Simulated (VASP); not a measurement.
# Mo (Im-3m) in VASP: single point with LDA

Aim: the single point of Mo with LDA.

Everything below comes from runs of VASP 6.6.1. Logs are shortened: lines on timing, memory, paths and dates and some standing lists are left out, and cuts for length are marked.

### Step 1. The cell of the first run

The structure is cubic, space group Im-3m (No. 229). Conventional cell: a = 3.111 Å, b = 3.111 Å, c = 3.111 Å, α = 90.00°, β = 90.00°, γ = 90.00°. Mo (site symmetry m-3m) has 14 Mo at 2.69 to 3.11 Å within 3.6 Å.

### Step 2. Single point, LDA

Contents of INCAR:

```
SYSTEM = Mo
  ALGO = Normal
  EDIFF = 1E-6
  ENCUT = 500
  GGA = CA
  GGA_COMPAT = .FALSE.
  ISIF = 2
  ISMEAR = 0
  LASPH = .TRUE.
  LCHARG = .FALSE.
  LREAL = .FALSE.
  LWAVE = .FALSE.
  NBANDS = 13
  NELM = 120
  PREC = Accurate
  SIGMA = 0.1
```

Contents of KPOINTS:

```
k-points
0
G
  18 18 18
  0 0 0
```

Contents of POSCAR:

```
Mo
1.0
   -1.5557412010      1.5557412010      1.5557412010
    1.5557412010     -1.5557412010      1.5557412010
    1.5557412010      1.5557412010     -1.5557412010
Mo
1
Direct
    0.0000000000      0.0000000000      0.0000000000
```

Potentials or basis: VASP PAW LDA potentials, release 64 (Mo_sv).

Run with:

```sh
cat potpaw_LDA.64/Mo_sv/POTCAR > POTCAR
mpirun -np 1 vasp_std > vasp.out
```

OUTCAR:

```text
SYSTEM = Mo
   EDIFF = 1E-6
   ENCUT = 500
   GGA = CA
   ISIF = 2
   ISMEAR = 0
   LASPH = .TRUE.
   LREAL = .FALSE.
   NELM = 120
   PREC = Accurate

 ion  position               nearest neighbor table
   1  0.000  0.000  0.000-

  LATTYP: Found a body centered cubic cell.
 ALAT       =     3.1114824020

  Lattice vectors:

 A1 = (  -1.5557412010,   1.5557412010,   1.5557412010)
 A2 = (   1.5557412010,  -1.5557412010,   1.5557412010)
 A3 = (   1.5557412010,   1.5557412010,  -1.5557412010)

Analysis of symmetry for initial positions (statically):
=====================================================================
 Subroutine PRICEL returns:
 Original cell was already a primitive cell.

 Routine SETGRP: Setting up the symmetry group for a
 body centered cubic supercell.

 Subroutine GETGRP returns: Found 48 space group operations
 (whereof 48 operations were pure point group operations)
 out of a pool of 48 trial point group operations.

The static configuration has the point symmetry O_h .

Analysis of symmetry for dynamics (positions and initial velocities):
=====================================================================
 Subroutine PRICEL returns:
 Original cell was already a primitive cell.

 Routine SETGRP: Setting up the symmetry group for a
 body centered cubic supercell.

 Subroutine GETGRP returns: Found 48 space group operations
 (whereof 48 operations were pure point group operations)
 out of a pool of 48 trial point group operations.

The dynamic configuration has the point symmetry O_h .

 Subroutine INISYM returns: Found 48 space group operations
 (whereof 48 operations are pure point group operations),
 and found     1 'primitive' translations

----------------------------------------------------------------------------------------

                                     Primitive cell

  volume of cell :      15.0616

  direct lattice vectors                    reciprocal lattice vectors
    -1.555741201  1.555741201  1.555741201     0.000000000  0.321390216  0.321390216
     1.555741201 -1.555741201  1.555741201     0.321390216  0.000000000  0.321390216
     1.555741201  1.555741201 -1.555741201     0.321390216  0.321390216  0.000000000

  length of vectors
     2.694622804  2.694622804  2.694622804     0.454514402  0.454514402  0.454514402

  position of ions in fractional coordinates (direct lattice)
     0.000000000  0.000000000  0.000000000

  ion indices of the primitive-cell ions
   primitive index   ion index
                 1           1

----------------------------------------------------------------------------------------

 KPOINTS: k-points

Automatic generation of k-mesh.
 Grid dimensions read from file:
 generate k-points for:   18   18   18

 Generating k-lattice:

  Cartesian coordinates                     Fractional coordinates (reciprocal lattice)
     0.000000000  0.017855012  0.017855012     0.055555556  0.000000000  0.000000000
     0.017855012  0.000000000  0.017855012     0.000000000  0.055555556  0.000000000
     0.017855012  0.017855012  0.000000000     0.000000000  0.000000000  0.055555556

  Length of vectors
     0.025250800  0.025250800  0.025250800

  Shift w.r.t. Gamma in fractional coordinates (k-lattice)
     0.000000000  0.000000000  0.000000000

 Subroutine IBZKPT returns following result:
 ===========================================

 Found    195 irreducible k-points:

 Following reciprocal coordinates:
            Coordinates               Weight
  0.000000  0.000000  0.000000      1.000000
  0.055556  0.000000  0.000000     12.000000
  0.111111  0.000000  0.000000     12.000000
  0.166667  0.000000  0.000000     12.000000
  0.222222  0.000000  0.000000     12.000000
  0.277778  0.000000  0.000000     12.000000
[... 16 lines left out ...]
  0.333333  0.111111  0.000000     48.000000
  0.388889  0.111111  0.000000     48.000000
 [... further k-points ...]
   k-points           NKPTS =    195   k-points in BZ     NKDIM =    195   number of bands    NBANDS=     13
   number of dos      NEDOS =    301   number of ions     NIONS =      1
   total plane-waves  NPLWV =   8000
   dimension x,y,z NGX =    20 NGY =   20 NGZ =   20
   dimension x,y,z NGXF=    40 NGYF=   40 NGZF=   40
   ions per type =               1
   NGX,Y,Z   is equivalent  to a cutoff of  12.34, 12.34, 12.34 a.u.
   NGXF,Y,Z  is equivalent  to a cutoff of  24.68, 24.68, 24.68 a.u.
 SYSTEM =  Mo
   PREC   = accura    normal or accurate (medium, high low for compatibility)
   ISTART =      0    job   : 0-new  1-cont  2-samecut
   ICHARG =      2    charge: 1-file 2-atom 10-const
   ISPIN  =      1    spin polarized calculation?
   LNONCOLLINEAR =      F non collinear calculations
   LSORBIT =      F    spin-orbit coupling
   LASPH  =      T    aspherical Exc in radial PAW
   ENCUT  =  500.0 eV  36.75 Ry    6.06 a.u.   4.91  4.91  4.91*2*pi/ulx,y,z
   NELM   =    120;   NELMIN=  2; NELMDL= -5     # of ELM steps
   EDIFF  = 0.1E-05   stopping-criterion for ELM
   LREAL  =      F    real-space projection
   EDIFFG = 0.1E-04   stopping-criterion for IOM
   NSW    =      0    number of steps for IOM
   IBRION =     -1    ionic relax: 0-MD 1-quasi-New 2-CG
   NFREE  =      0    steps in history (QN), initial steepest desc. (CG)
   ISIF   =      2    stress and relaxation
   ISYM   =      2    0-nonsym 1-usesym 2-fastsym
   POTIM  = 0.5000    time-step for ionic-motion
   TEBEG  =    0.0;   TEEND  =   0.0 temperature during run
   PSTRESS=    0.0 pullay stress
   NELECT =      14.0000    total number of electrons
   NUPDOWN=      -1.0000    fix difference up-down
   EMIN   =  10.00;   EMAX   =-10.00  energy-range for DOS
   EFERMI =   0.00;   METHOD = LEGACY
   ISMEAR =     0;   SIGMA  =   0.10  broadening in eV -4-tet -1-fermi 0-gaus
   EFERMI_NEDOS =   21; number of points for ismear=-14 and -15
   IALGO  =     38    algorithm
   IMIX   =      4    mixing-type and parameters
     AMIX     =   0.40;   BMIX     =  1.00
     AMIX_MAG =   1.60;   BMIX_MAG =  1.00
  volume/ion in A,a.u.               =      15.06       101.64
  Fermi-wavevector in a.u.,A,eV,Ry     =   1.597694  3.019203 34.730569  2.552625
  Thomas-Fermi vector in A             =   2.695260
   LORBIT       =      0    0 simple, 1 ext, 2 COOP (PROOUT), +10 PAW based schemes
   GGA     = CA    functional components
   LHFCALC =     F    Hartree Fock is set to
   AEXX    =    0.0000 exact exchange contribution
   IVDW    =     0    specifies the selected vdW correction
   LEPSILON=     F    determine dielectric tensor
   LRPA    =     F    only Hartree local field effects (RPA)
 non-spin polarized calculation
 Gauss-broadening in eV      SIGMA  =   0.10
  energy-cutoff  :      500.00
  volume of cell :       15.06
 maximum number of plane-waves:       394
   NGX =  9   NGY =  9   NGZ =  9

 number of electron      13.9999996 magnetization

 Free energy of the ion-electron system (eV)
  ---------------------------------------------------
  ext. energy  EPLUGINS =         0.00000000
  ---------------------------------------------------
  free energy    TOTEN  =       -12.13022566 eV

  energy without entropy =      -12.12810885  energy(sigma->0) =      -12.12916725

 E-fermi :  13.1094     XC(G=0): -13.8124

 val. band max:       13.0958047914   @ k =  -0.3889   0.4444   0.2778
 cond. band min:      13.1556352208   @ k =  -0.3333   0.3889   0.2778
 fundamental gap:      0.0598304294
 Fermi energy:        13.1093973209

 k-point     1 :       0.0000    0.0000    0.0000
  band No.  band energies     occupation
      1     -47.8706      2.00000
      2     -21.2185      2.00000
      3     -21.2185      2.00000
      4     -21.2185      2.00000
      5       5.7326      2.00000
      6      11.6271      2.00000
      7      11.6271      2.00000
      8      11.6271      2.00000
      9      14.7693      0.00000
     10      14.7693      0.00000
     11      27.9540      0.00000
     12      27.9540      0.00000
     13      27.9540      0.00000

 k-point     2 :       0.0556    0.0000    0.0000
  band No.  band energies     occupation
      1     -47.8613      2.00000
      2     -21.2705      2.00000
      3     -21.2344      2.00000
      4     -21.2190      2.00000
      5       5.8763      2.00000
      6      11.5447      2.00000
      7      11.6142      2.00000
      8      11.7627      2.00000
      9      14.6444      0.00000
     10      14.7709      0.00000
     11      28.0660      0.00000
     12      28.1961      0.00000
     13      28.2554      0.00000

 k-point     3 :       0.1111    0.0000    0.0000
  band No.  band energies     occupation
      1     -47.8346      2.00000
      2     -21.4186      2.00000
      3     -21.2799      2.00000
      4     -21.2202      2.00000
      5       6.2847      2.00000
      6      11.3160      2.00000
      7      11.5572      2.00000
      8      12.1638      2.00000
      9      14.3718      0.00000
     10      14.7815      0.00000
     11      28.3388      0.00000
     12      28.9013      0.00000
     13      29.0136      0.00000

 k-point     4 :       0.1667    0.0000    0.0000
  band No.  band energies     occupation
      1     -47.7934      2.00000
      2     -21.6412      2.00000
      3     -21.3489      2.00000
      4     -21.2222      2.00000
      5       6.8797      2.00000
      6      10.9879      2.00000
      7      11.4407      2.00000
      8      12.8136      1.99997
      9      14.1644      0.00000
     10      14.8153      0.00000
     11      28.5528      0.00000
     12      29.8026      0.00000
     13      30.0159      0.00000

 k-point     5 :       0.2222    0.0000    0.0000
  band No.  band energies     occupation
      1     -47.7424      2.00000
      2     -21.9078      2.00000
      3     -21.4325      2.00000
      4     -21.2247      2.00000
      5       7.4933      2.00000
      6      10.6161      2.00000
      7      11.3817      2.00000
      8      13.6818      0.00000
      9      14.1566      0.00000
     10      14.8866      0.00000
     11      28.3566      0.00000
     12      29.9784      0.00000
     13      31.4695      0.00000

 k-point     6 :       0.2778    0.0000    0.0000
  band No.  band energies     occupation
      1     -47.6877      2.00000
      2     -22.1843      2.00000
      3     -21.5202      2.00000
      4     -21.2274      2.00000
      5       7.8633      2.00000
      6      10.2511      2.00000
      7      11.6709      2.00000
      8      14.3281      0.00000
      9      14.7202      0.00000
     10      15.0016      0.00000
     11      27.6461      0.00000
     12      29.2404      0.00000
     13      33.1853      0.00000

 k-point     7 :       0.3333    0.0000    0.0000
  band No.  band energies     occupation
      1     -47.6358      2.00000
      2     -22.4379      2.00000
      3     -21.6015      2.00000
      4     -21.2299      2.00000
      5       7.8795      2.00000
      6       9.9322      2.00000
      7      12.4373      2.00000
      8      14.5891      0.00000
      9      15.1516      0.00000
     10      15.8512      0.00000
     11      26.7217      0.00000
     12      27.9901      0.00000
     13      34.6116      0.00000
[... 193 lines left out ...]
 k-point    20 :       0.1667    0.1111    0.0000
  band No.  band energies     occupation
      1     -47.7224      2.00000
      2     -21.9840      2.00000
      3     -21.4368      2.00000
      4     -21.2830      2.00000
      5       7.8432      2.00000
      6      10.6528      2.00000
      7      10.9238      2.00000
      8      13.8650      0.00000
      9      14.2953      0.00000
     10      15.1630      0.00000
     11      28.9492      0.00000
     12      29.6665      0.00000
     13      31.1047      0.00000

 k-point    21 :       0.2222    0.1111    0.0000
  band No.  band energies     occupation
      1     -47.6709      2.00000
      2     -22.2196      2.00000
      3     -21.5385      2.00000
      4     -21.2911      2.00000
      5       8.2474      2.00000
      6      10.2960      2.00000
      7      11.1003      2.00000
      8      13.9995      0.00000
      9      15.2541      0.00000
     10      15.4939      0.00000
     11      28.0200      0.00000
     12      29.2051      0.00000
     13      32.2653      0.00000

 k-point    22 :       0.2778    0.1111    0.0000
  band No.  band energies     occupation
      1     -47.6220      2.00000
      2     -22.4346      2.00000
      3     -21.6368      2.00000
      4     -21.2966      2.00000
      5       8.2742      2.00000
      6      10.0021      2.00000
      7      11.7134      2.00000
      8      14.2763      0.00000
      9      15.4428      0.00000
     10      16.6784      0.00000
     11      26.9980      0.00000
     12      28.1286      0.00000
     13      32.7804      0.00000

 k-point    23 :       0.3333    0.1111    0.0000
  band No.  band energies     occupation
      1     -47.5819      2.00000
      2     -22.6064      2.00000
      3     -21.7175      2.00000
      4     -21.3006      2.00000
      5       8.1081      2.00000
      6       9.7863      2.00000
      7      12.5100      2.00000
      8      14.5711      0.00000
      9      15.6306      0.00000
     10      17.8619      0.00000
     11      26.0887      0.00000
     12      26.8878      0.00000
     13      31.4733      0.00000

 k-point    24 :       0.3889    0.1111    0.0000
  band No.  band energies     occupation
      1     -47.5555      2.00000
      2     -22.7169      2.00000
      3     -21.7701      2.00000
      4     -21.3030      2.00000
      5       7.9510      2.00000
      6       9.6539      2.00000
      7      13.1645      0.43556
      8      14.6970      0.00000
      9      15.9142      0.00000
     10      18.7893      0.00000
     11      25.2690      0.00000
     12      26.0628      0.00000
     13      30.5183      0.00000

 [... further k-points ...]
[... 5 lines left out ...]
  --------------------------------------------------------------------------------------
  -------------------------------------------------------------------------------------
  Total        0.1119597      0.1119597      0.1119597     -0.0000000      0.0000000     -0.0000000
  in kB       11.9096892     11.9096892     11.9096892     -0.0000000      0.0000000     -0.0000000
  external PRESSURE =      11.9096892 kB  Pullay stress =       0.0000000 kB

 VOLUME and BASIS-vectors are now :
 -----------------------------------------------------------------------------
  energy-cutoff  :      500.00
  volume of cell :       15.06
      direct lattice vectors                 reciprocal lattice vectors
    -1.555741201  1.555741201  1.555741201     0.000000000  0.321390216  0.321390216
     1.555741201 -1.555741201  1.555741201     0.321390216  0.000000000  0.321390216
     1.555741201  1.555741201 -1.555741201     0.321390216  0.321390216  0.000000000

 POSITION                                       TOTAL-FORCE (eV/Angst)
 -----------------------------------------------------------------------------------
      0.00000      0.00000      0.00000         0.000000     -0.000000      0.000000
 -----------------------------------------------------------------------------------
    total drift:                                0.000000     -0.000000      0.000000

  FREE ENERGIE OF THE ION-ELECTRON SYSTEM (eV)
  ---------------------------------------------------
  free  energy   TOTEN  =       -12.1302256558 eV

  energy  without entropy=      -12.1281088486  energy(sigma->0) =      -12.12916725
```

It took 44 s on 1 thread of Intel Xeon 8481C, shared host; peak memory 0.14 GiB.

Results:

```
Free energy            : -12.1302 eV
Pressure               : 1.2 GPa
Band gap on the k mesh : zero (bands 7 and 8 overlap by 5.67 eV)
```

The gap in the log of VASP goes by the Fermi energy; the results here count the filled bands.